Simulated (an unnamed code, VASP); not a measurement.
**Ti: VASP beside the unnamed code**

Contents of INCAR:

```
SYSTEM = Ti
PREC     = Accurate       ! precision mode
ENCUT    = 520            ! plane-wave cutoff, eV
EDIFF    = 1E-7           ! SCF threshold, eV
ISMEAR   = 0              ! smearing method
SIGMA    = 0.1            ! smearing width, eV
LREAL    = Auto         
LASPH    = .True.         ! aspherical terms in the spheres
NELM     = 80             ! most SCF steps
ALGO     = Normal         ! electronic algorithm
ISIF     = 2              ! what is computed and relaxed
LWAVE    = .False.        ! write WAVECAR
LCHARG   = .True.         ! write CHGCAR
LDIPOL   = .True.       
IDIPOL   = 3            
DIPOL    = 0.5 0.5 0.457
GGA      = PE             ! functional
IVDW     = 12             ! dispersion correction
LELF     = .True.         ! ELF
LVHAR    = .True.       
LVACPOTAV= .True.       
NBANDS   = 162            ! bands
```

KPOINTS

```
Automatic mesh
0
Gamma
  3 2 1
  0 0 0
```

Contents of POSCAR:

```
Ti
1.0
    5.7729299510      0.0000000000      0.0000000000
    0.0000000000      9.1481646307      0.0000000000
    0.0000000000      0.0000000000     23.8327546571
Ti
24
Direct
    0.5000000000      0.3750000000      0.3356724859
    0.5000000000      0.8750000000      0.3356724859
    0.0000000000      0.3750000000      0.3356724859
    0.0000000000      0.8750000000      0.3356724859
    0.7500000000      0.1250000000      0.3706349011
    0.7500000000      0.6250000000      0.3706349011
    0.2500000000      0.1250000000      0.3706349011
    0.2500000000      0.6250000000      0.3706349011
    0.7500000000      0.3750000000      0.4405597316
    0.7500000000      0.8750000000      0.4405597316
    0.2500000000      0.3750000000      0.4405597316
    0.2500000000      0.8750000000      0.4405597316
   -0.0035457965      0.1250494130      0.4741911385
    0.0002360535      0.6249990641      0.4777996747
    0.5035136731      0.1249546157      0.4742054824
    0.4996521303      0.6249611242      0.4777653276
   -0.0032542607      0.3728082586      0.5431329291
   -0.0030300825      0.8770971626      0.5431093210
    0.5033677527      0.3727958702      0.5431299140
    0.5033733710      0.8771304916      0.5431323487
    0.2493963546      0.1249161967      0.5754835660
    0.2501031218      0.6246773049      0.5773637208
    0.7500339329      0.1246119326      0.5815199865
    0.7499380796      0.6249118436      0.5789437000
```

Input for the unnamed code:

```yaml
crystal:
  lattice:
    - [5.772929951, 0.0, 0.0]
    - [0.0, 9.1481646307, 0.0]
    - [0.0, 0.0, 23.8327546571]
  atoms:
    - { symbol: Ti, position: [0.5, 0.375, 0.3356724859] }
    - { symbol: Ti, position: [0.5, 0.875, 0.3356724859] }
    - { symbol: Ti, position: [0.0, 0.375, 0.3356724859] }
    - { symbol: Ti, position: [0.0, 0.875, 0.3356724859] }
    - { symbol: Ti, position: [0.75, 0.125, 0.3706349011] }
    - { symbol: Ti, position: [0.75, 0.625, 0.3706349011] }
    - { symbol: Ti, position: [0.25, 0.125, 0.3706349011] }
    - { symbol: Ti, position: [0.25, 0.625, 0.3706349011] }
    - { symbol: Ti, position: [0.75, 0.375, 0.4405597316] }
    - { symbol: Ti, position: [0.75, 0.875, 0.4405597316] }
    - { symbol: Ti, position: [0.25, 0.375, 0.4405597316] }
    - { symbol: Ti, position: [0.25, 0.875, 0.4405597316] }
    - { symbol: Ti, position: [-0.0035457965, 0.125049413, 0.4741911385] }
    - { symbol: Ti, position: [0.0002360535, 0.6249990641, 0.4777996747] }
    - { symbol: Ti, position: [0.5035136731, 0.1249546157, 0.4742054824] }
    - { symbol: Ti, position: [0.4996521303, 0.6249611242, 0.4777653276] }
    - { symbol: Ti, position: [-0.0032542607, 0.3728082586, 0.5431329291] }
    - { symbol: Ti, position: [-0.0030300825, 0.8770971626, 0.543109321] }
    - { symbol: Ti, position: [0.5033677527, 0.3727958702, 0.543129914] }
    - { symbol: Ti, position: [0.503373371, 0.8771304916, 0.5431323487] }
    - { symbol: Ti, position: [0.2493963546, 0.1249161967, 0.575483566] }
    - { symbol: Ti, position: [0.2501031218, 0.6246773049, 0.5773637208] }
    - { symbol: Ti, position: [0.7500339329, 0.1246119326, 0.5815199865] }
    - { symbol: Ti, position: [0.7499380796, 0.6249118436, 0.5789437] }
basis:
  ecutwfc: 420
kpoints:
  mp_grid: { grid: [3, 2, 1] }
hamiltonian:
  xc: pbe
  dispersion: d3bj
scf:
  occupations: { method: gaussian, width: 0.1 }
output:
  forces: true
  eigenvalues: true
  write_density: true
  volumetric_format: npy
efield:
  axis: 3
  dipole_correction: true
  ramp_width: 0.04
```

Alike in both runs: task single point; functional PBE; dispersion D3(BJ); k mesh 3 × 2 × 1; occupations gaussian, width 0.1 eV; no spin polarisation.

```csv
,VASP,unnamed code
version,VASP 6.6.1,unnamed code
potentials or method,"VASP PAW PBE potentials, release 64 (Ti_sv)","scalar-relativistic, plane waves, PAW"
plane-wave cutoff (eV),520,420
valence electrons in the cell,288,288
```

VASP gave:

| Property | Result |
| --- | --- |
| gap on the k mesh at the Fermi level (eV) | none |
| rms of the force components (eV/Å) | 0.135 |
| work function, face that differs most (eV) | 3.83 |

Problem. What did the unnamed code give for the same quantities?

Solution. gap on the k mesh at the Fermi level (eV): none; rms of the force components (eV/Å): 0.133; work function, face that differs most (eV): 3.83.

Atom by atom the forces differ by 0.009 eV/Å (rms over components). A gap of «none» marks a metal or a gap that the smearing closes.

The k mesh is coarse, so the values compare programs but aren't converged.

Run times:

|  | VASP | unnamed code |
| --- | --- | --- |
| wall time | not given | 21 s |
| run on | 1 core | 4 threads |
| processor | Intel Xeon 6975P-C (Granite Rapids) | Intel Xeon 6975P-C (Granite Rapids) |
| launch command | `mpirun -np 1 vasp_std > vasp.out` | `dft run input.yaml --threads 4 --pin off --max-ram 10240MiB --backend cpu --events-out ev --progress --plain --runs-dir out` |

Each time is that of a single run on a host shared with other jobs, which can slow it. A time includes anything else that the run computed. The unnamed code was a development build. These times show the scale of the cost.
